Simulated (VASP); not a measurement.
# Os (P6_3/mmc) in VASP: notebook

Os is run at these levels: LDA; tasks: relaxation of cell and atoms, single point.

All numbers are computed with VASP 6.6.1; they aren't measurements. Logs are shortened: lines on timing, memory, paths and dates and some standing lists are left out, and cuts for length are marked.

## (1) The cell of the first run

The structure is hexagonal, space group P6_3/mmc (No. 194). The conventional cell has a = 2.734 Å, b = 2.734 Å, c = 4.320 Å, α = 90.00°, β = 90.00°, γ = 120.00°. Os (site symmetry -6m2) has 12 Os at 2.68 to 2.73 Å within 3.5 Å.

## (2) Relaxation of cell and atoms, LDA

Contents of INCAR:

```
  PREC = Accurate
  ENCUT = 600
  EDIFF = 1E-7
  ISMEAR = 0
  SIGMA = 0.1
  LREAL = F
  LASPH = T
  NELM = 120
  ALGO = Normal
  ISIF = 3
  LWAVE = F
  LCHARG = F
  GGA = CA
  IBRION = 2
  NSW = 60
  EDIFFG = -0.01
  GGA_COMPAT = F
  NELMIN = 4
```

Contents of KPOINTS:

```
regular mesh
0
Gamma
  9 9 5
```

Contents of POSCAR:

```
Os
1.0
    2.7341000000      0.0000000000      0.0000000000
   -1.3670500000      2.3678000000      0.0000000000
    0.0000000000      0.0000000000      4.3197000000
Os
2
Direct
    0.3333333333      0.6666666667      0.2500000000
    0.6666666667      0.3333333333      0.7500000000
```

Potentials or basis: VASP PAW LDA potentials, release 64 (Os).

The run is started by

```
$ cat potpaw_LDA.64/Os/POTCAR > POTCAR
$ mpirun -np 1 vasp_std > vasp.out
```

OUTCAR:

```text
PREC = Accurate
   ENCUT = 600
   EDIFF = 1E-7
   ISMEAR = 0
   LREAL = F
   LASPH = T
   NELM = 120
   ISIF = 3
   GGA = CA
   IBRION = 2
   NSW = 60
   EDIFFG = -0.01
   NELMIN = 4

 ion  position               nearest neighbor table
   1  0.333  0.667  0.250-   2 2.68   2 2.68   2 2.68   2 2.68   2 2.68   2 2.68
   2  0.667  0.333  0.750-   1 2.68   1 2.68   1 2.68   1 2.68   1 2.68   1 2.68

  LATTYP: Found a hexagonal cell.
 ALAT       =     2.7341000000
 C/A-ratio  =     1.5799348963

  Lattice vectors:

 A1 = (   2.7341000000,   0.0000000000,   0.0000000000)
 A2 = (  -1.3670500000,   2.3678000000,   0.0000000000)
 A3 = (   0.0000000000,   0.0000000000,   4.3197000000)

Analysis of symmetry for initial positions (statically):
=====================================================================
 Subroutine PRICEL returns:
 Original cell was already a primitive cell.

 Routine SETGRP: Setting up the symmetry group for a
 hexagonal supercell.

 Subroutine GETGRP returns: Found 24 space group operations
 (whereof 12 operations were pure point group operations)
 out of a pool of 24 trial point group operations.

The static configuration has the point symmetry D_3d.
 The point group associated with its full space group is D_6h.

Analysis of symmetry for dynamics (positions and initial velocities):
=====================================================================
 Subroutine PRICEL returns:
 Original cell was already a primitive cell.

 Routine SETGRP: Setting up the symmetry group for a
 hexagonal supercell.

 Subroutine GETGRP returns: Found 24 space group operations
 (whereof 12 operations were pure point group operations)
 out of a pool of 24 trial point group operations.

The dynamic configuration has the point symmetry D_3d.
 The point group associated with its full space group is D_6h.

 Subroutine INISYM returns: Found 24 space group operations
 (whereof 12 operations are pure point group operations),
 and found     1 'primitive' translations

----------------------------------------------------------------------------------------

                                     Primitive cell

  volume of cell :      27.9649

  direct lattice vectors                    reciprocal lattice vectors
     2.734100000  0.000000000  0.000000000     0.365751070  0.211166484  0.000000000
    -1.367050000  2.367800000  0.000000000     0.000000000  0.422332967  0.000000000
     0.000000000  0.000000000  4.319700000     0.000000000  0.000000000  0.231497558

  length of vectors
     2.734100000  2.734099951  4.319700000     0.422332960  0.422332967  0.231497558

  position of ions in fractional coordinates (direct lattice)
     0.333333333  0.666666667  0.250000000
     0.666666667  0.333333333  0.750000000

  ion indices of the primitive-cell ions
   primitive index   ion index
                 1           1
                 2           2

----------------------------------------------------------------------------------------

 KPOINTS: regular mesh

Automatic generation of k-mesh.
 Grid dimensions read from file:
 generate k-points for:    9    9    5

 Generating k-lattice:

  Cartesian coordinates                     Fractional coordinates (reciprocal lattice)
     0.040639008  0.023462943  0.000000000     0.111111111 -0.000000000  0.000000000
     0.000000000  0.046925885  0.000000000     0.000000000  0.111111111  0.000000000
     0.000000000  0.000000000  0.046299512     0.000000000  0.000000000  0.200000000

  Length of vectors
     0.046925884  0.046925885  0.046299512

  Shift w.r.t. Gamma in fractional coordinates (k-lattice)
     0.000000000  0.000000000  0.000000000

 Subroutine IBZKPT returns following result:
 ===========================================

 Found     36 irreducible k-points:

 Following reciprocal coordinates:
            Coordinates               Weight
  0.000000  0.000000  0.000000      1.000000
  0.111111  0.000000  0.000000      6.000000
  0.222222  0.000000  0.000000      6.000000
  0.333333  0.000000  0.000000      6.000000
  0.444444  0.000000  0.000000      6.000000
  0.111111  0.111111  0.000000      6.000000
[... 16 lines left out ...]
  0.333333  0.222222  0.200000     24.000000
  0.333333  0.333333  0.200000      4.000000
 [... further k-points ...]
   k-points           NKPTS =     36   k-points in BZ     NKDIM =     36   number of bands    NBANDS=     12
   number of dos      NEDOS =    301   number of ions     NIONS =      2
   total plane-waves  NPLWV =  20736
   dimension x,y,z NGX =    24 NGY =   24 NGZ =   36
   dimension x,y,z NGXF=    48 NGYF=   48 NGZF=   72
   ions per type =               2
   NGX,Y,Z   is equivalent  to a cutoff of  14.59, 14.59, 13.85 a.u.
   NGXF,Y,Z  is equivalent  to a cutoff of  29.19, 29.19, 27.71 a.u.
 SYSTEM =  unknown system
   PREC   = accura    normal or accurate (medium, high low for compatibility)
   ISTART =      0    job   : 0-new  1-cont  2-samecut
   ICHARG =      2    charge: 1-file 2-atom 10-const
   ISPIN  =      1    spin polarized calculation?
   LNONCOLLINEAR =      F non collinear calculations
   LSORBIT =      F    spin-orbit coupling
   LASPH  =      T    aspherical Exc in radial PAW
   ENCUT  =  600.0 eV  44.10 Ry    6.64 a.u.   5.46  5.46  8.63*2*pi/ulx,y,z
   NELM   =    120;   NELMIN=  4; NELMDL= -5     # of ELM steps
   EDIFF  = 0.1E-06   stopping-criterion for ELM
   LREAL  =      F    real-space projection
   EDIFFG = -.1E-01   stopping-criterion for IOM
   NSW    =     60    number of steps for IOM
   IBRION =      2    ionic relax: 0-MD 1-quasi-New 2-CG
   NFREE  =      1    steps in history (QN), initial steepest desc. (CG)
   ISIF   =      3    stress and relaxation
   ISYM   =      2    0-nonsym 1-usesym 2-fastsym
   POTIM  = 0.5000    time-step for ionic-motion
   TEBEG  =    0.0;   TEEND  =   0.0 temperature during run
   PSTRESS=    0.0 pullay stress
   NELECT =      16.0000    total number of electrons
   NUPDOWN=      -1.0000    fix difference up-down
   EMIN   =  10.00;   EMAX   =-10.00  energy-range for DOS
   EFERMI =   0.00;   METHOD = LEGACY
   ISMEAR =     0;   SIGMA  =   0.10  broadening in eV -4-tet -1-fermi 0-gaus
   EFERMI_NEDOS =   21; number of points for ismear=-14 and -15
   IALGO  =     38    algorithm
   IMIX   =      4    mixing-type and parameters
     AMIX     =   0.40;   BMIX     =  1.00
     AMIX_MAG =   1.60;   BMIX_MAG =  1.00
  volume/ion in A,a.u.               =      13.98        94.36
  Fermi-wavevector in a.u.,A,eV,Ry     =   1.359076  2.568282 25.131162  1.847088
  Thomas-Fermi vector in A             =   2.485855
   LORBIT       =      0    0 simple, 1 ext, 2 COOP (PROOUT), +10 PAW based schemes
   GGA     = CA    functional components
   LHFCALC =     F    Hartree Fock is set to
   AEXX    =    0.0000 exact exchange contribution
   IVDW    =     0    specifies the selected vdW correction
   LEPSILON=     F    determine dielectric tensor
   LRPA    =     F    only Hartree local field effects (RPA)
 conjugate gradient relaxation of ions
 non-spin polarized calculation
 Gauss-broadening in eV      SIGMA  =   0.10
  energy-cutoff  :      600.00
  volume of cell :       27.96
 maximum number of plane-waves:       965
 NGX is ok and might be reduce to    24

--------------------------------------- Ionic step        1  -------------------------------------------

 number of electron      16.0000001 magnetization

 Free energy of the ion-electron system (eV)
  ---------------------------------------------------
  ext. energy  EPLUGINS =         0.00000000
  ---------------------------------------------------
  free energy    TOTEN  =       -25.32821350 eV

  energy without entropy =      -25.32232152  energy(sigma->0) =      -25.32526751

------------------------ aborting loop because EDIFF is reached ----------------------------------------

  FORCE on cell =-STRESS in cart. coord.  units (eV):
  Direction    XX          YY          ZZ          XY          YZ          ZX
  --------------------------------------------------------------------------------------
  -------------------------------------------------------------------------------------
  Total       -1.4260162     -1.4260161     -1.3664528     -0.0000000     -0.0000000      0.0000000
  in kB      -81.6999964    -81.6999925    -78.2874618     -0.0000000     -0.0000000      0.0000000
  external PRESSURE =     -80.5624836 kB  Pullay stress =       0.0000000 kB
[... 21 lines left out ...]
  energy  without entropy=      -25.3223215212  energy(sigma->0) =      -25.32526751

--------------------------------------- Ionic step        2  -------------------------------------------

 number of electron      16.0000000 magnetization

 E-fermi :  11.3195     XC(G=0): -14.7704

 val. band max:       11.2961480145   @ k =   0.1111   0.1111   0.4000
 cond. band min:      11.3255029735   @ k =   0.2222   0.0000   0.4000
 fundamental gap:      0.0293549589
 Fermi energy:        11.3195390805

 k-point     1 :       0.0000    0.0000    0.0000
  band No.  band energies     occupation
      1      -0.7429      2.00000
      2       2.2612      2.00000
      3       7.4850      2.00000
      4       7.4850      2.00000
      5       7.7793      2.00000
      6       8.4775      2.00000
      7       8.4775      2.00000
      8       9.2756      2.00000
      9       9.2756      2.00000
     10      11.2752      1.46918
     11      13.0434      0.00000
     12      13.0434      0.00000
[... 331 lines left out ...]
 k-point    24 :       0.3333    0.3333    0.2000
  band No.  band energies     occupation
      1       3.8911      2.00000
      2       4.8130      2.00000
      3       4.8130      2.00000
      4       5.8846      2.00000
      5       7.1735      2.00000
      6       7.1735      2.00000
      7       9.3851      2.00000
      8      12.0307      0.00000
      9      12.9493      0.00000
     10      12.9493      0.00000
     11      17.8140      0.00000
     12      17.8140      0.00000

 [... further k-points ...]

------------------------ aborting loop because EDIFF is reached ----------------------------------------

  FORCE on cell =-STRESS in cart. coord.  units (eV):
  Direction    XX          YY          ZZ          XY          YZ          ZX
  --------------------------------------------------------------------------------------
  -------------------------------------------------------------------------------------
  Total        7.3224640      7.3224636      7.7798683      0.0000000      0.0000000      0.0000000
  in kB      465.2794081    465.2793874    494.3435101      0.0000000      0.0000000      0.0000000
  external PRESSURE =     474.9674352 kB  Pullay stress =       0.0000000 kB
[... 237 lines left out ...]
  energy  without entropy=      -25.3356444861  energy(sigma->0) =      -25.33850240

--------------------------------------- Ionic step        9  -------------------------------------------

 number of electron      16.0000000 magnetization

 Free energy of the ion-electron system (eV)
  ---------------------------------------------------
  ext. energy  EPLUGINS =         0.00000000
  ---------------------------------------------------
  free energy    TOTEN  =       -25.34139289 eV

  energy without entropy =      -25.33568183  energy(sigma->0) =      -25.33853736

 E-fermi :   9.8925     XC(G=0): -14.2860

 val. band max:        9.8760333612   @ k =   0.1111   0.1111   0.4000
 cond. band min:       9.9025366547   @ k =   0.1111   0.0000   0.4000
 fundamental gap:      0.0265032935
 Fermi energy:         9.8925064425

 k-point     1 :       0.0000    0.0000    0.0000
  band No.  band energies     occupation
      1      -1.3541      2.00000
      2       1.7373      2.00000
      3       6.5292      2.00000
      4       6.5292      2.00000
      5       6.7799      2.00000
      6       7.3912      2.00000
      7       7.3912      2.00000
      8       8.0927      2.00000
      9       8.0927      2.00000
     10       9.8211      1.68745
     11      11.4231      0.00000
     12      11.4231      0.00000
[... 331 lines left out ...]
 k-point    24 :       0.3333    0.3333    0.2000
  band No.  band energies     occupation
      1       3.3471      2.00000
      2       4.0364      2.00000
      3       4.0364      2.00000
      4       5.0201      2.00000
      5       6.1721      2.00000
      6       6.1721      2.00000
      7       8.1843      2.00000
      8      10.5433      0.00000
      9      11.3191      0.00000
     10      11.3191      0.00000
     11      15.7949      0.00000
     12      15.7949      0.00000

 [... further k-points ...]

------------------------ aborting loop because EDIFF is reached ----------------------------------------

  FORCE on cell =-STRESS in cart. coord.  units (eV):
  Direction    XX          YY          ZZ          XY          YZ          ZX
  --------------------------------------------------------------------------------------
  -------------------------------------------------------------------------------------
  Total        0.0000684      0.0000684     -0.0001782     -0.0000000      0.0000000      0.0000000
  in kB        0.0039925      0.0039925     -0.0104011     -0.0000000      0.0000000      0.0000000
  external PRESSURE =      -0.0008054 kB  Pullay stress =       0.0000000 kB
[... 17 lines left out ...]
  FREE ENERGIE OF THE ION-ELECTRON SYSTEM (eV)
  ---------------------------------------------------
  free  energy   TOTEN  =       -25.3413928948 eV

  energy  without entropy=      -25.3356818331  energy(sigma->0) =      -25.33853736

 reached required accuracy - stopping structural energy minimisation
```

It used 46 s of CPU time on 1 thread of Intel(R) Xeon(R) Processor (Emerald Rapids), on a shared host.

What came out:

* Free energy: -25.3414 eV
* Relaxed volume: 13.73 Å³/atom
* Relaxed cell: a = 2.716 Å, b = 2.716 Å, c = 4.297 Å, α = 90.00°, β = 90.00°, γ = 120.00°
* Space group after relaxing (to 0.1 Å): P6_3/mmc (No. 194)
* Energy gained by relaxing: 6.6 meV/atom
* Ionic steps: 9
* Pressure after relaxing: 0.0 GPa
* Band gap on the k mesh: zero (bands 8 and 9 overlap by 3.96 eV)

The path:
```
step  energy change (eV)  largest force (eV/Å)  pressure (GPa)  volume (Å³)
   1              0.0000                0.0000           -8.06        27.96
   2              0.2922                0.0000           47.50        25.21
   3             -0.0131                0.0000           -0.34        27.47
   4             -0.0131                0.0000           -0.03        27.45
   5             -0.0131                0.0000            0.13        27.44
   6             -0.0131                0.0000            0.13        27.44
   7             -0.0132                0.0000            0.13        27.44
   8             -0.0131                0.0000           -0.42        27.48
   9             -0.0132                0.0000            0.00        27.45
```

Final structure:
```xyz
2
Lattice="2.7160 0.0000 0.0000 -1.3580 2.3521 0.0000 0.0000 0.0000 4.2970" Properties=species:S:1:pos:R:3 pbc="T T T"
Os    0.0000    1.5681    1.0742
Os    1.3580    0.7840    3.2227
```

Caveat: spin-orbit coupling is left out, which moves the levels of the heavy elements. Zero-point motion and thermal expansion aren't in these numbers.

## (3) Single point, LDA

This run uses another cell than the first one, of 13.69 Å³/atom.

Contents of INCAR:

```
  PREC = Accurate
  ENCUT = 600
  EDIFF = 1E-6
  ISMEAR = 0
  SIGMA = 0.1
  LREAL = F
  LASPH = T
  NELM = 120
  ALGO = Normal
  ISIF = 2
  LWAVE = F
  LCHARG = F
  NBANDS = 15
  GGA_COMPAT = F
```

KPOINTS is that of step 2.

Contents of POSCAR:

```
Os
1.0
    2.7131310389      0.0000000000      0.0000000000
   -1.3565655194      2.3496404034      0.0000000000
    0.0000000000      0.0000000000      4.2936988658
Os
2
Direct
    0.3333333333      0.6666666667      0.2500000000
    0.6666666667      0.3333333333      0.7500000000
```

Potentials or basis: VASP PAW LDA potentials, release 64 (Os).

The run is started by

```
$ cat potpaw_LDA.64/Os/POTCAR > POTCAR
$ mpirun -np 1 vasp_std > vasp.out
```

It took 10 s on 1 thread of Intel Xeon 8481C, shared host; peak memory 0.15 GiB.

The run converged. Its results:

```yaml
Free_energy: -25.3408 eV
Pressure: 1.3 GPa
Band_gap_on_the_k_mesh: zero (bands 8 and 9 overlap by 3.98 eV)
```

Stress tensor (GPa, compression positive):
```
1.34 0.00 0.00
0.00 1.34 0.00
0.00 0.00 1.21
```

Levels at points of the mesh, in eV from the Fermi level:
| k point | band 4 | band 5 | band 6 | band 7 | band 8 | band 9 | band 10 | band 11 | band 12 | band 13 |
| --- | --- | --- | --- | --- | --- | --- | --- | --- | --- | --- |
| (0.00, 0.00, 0.00) | -3.38 | -3.13 | -2.51 | -2.51 | -1.80 | -1.80 | -0.08 | 1.54 | 1.54 | 9.12 |

Caveat: spin-orbit coupling is left out, which moves the levels of the heavy elements.

The gap in the log of VASP goes by the Fermi energy; the results here count the filled bands.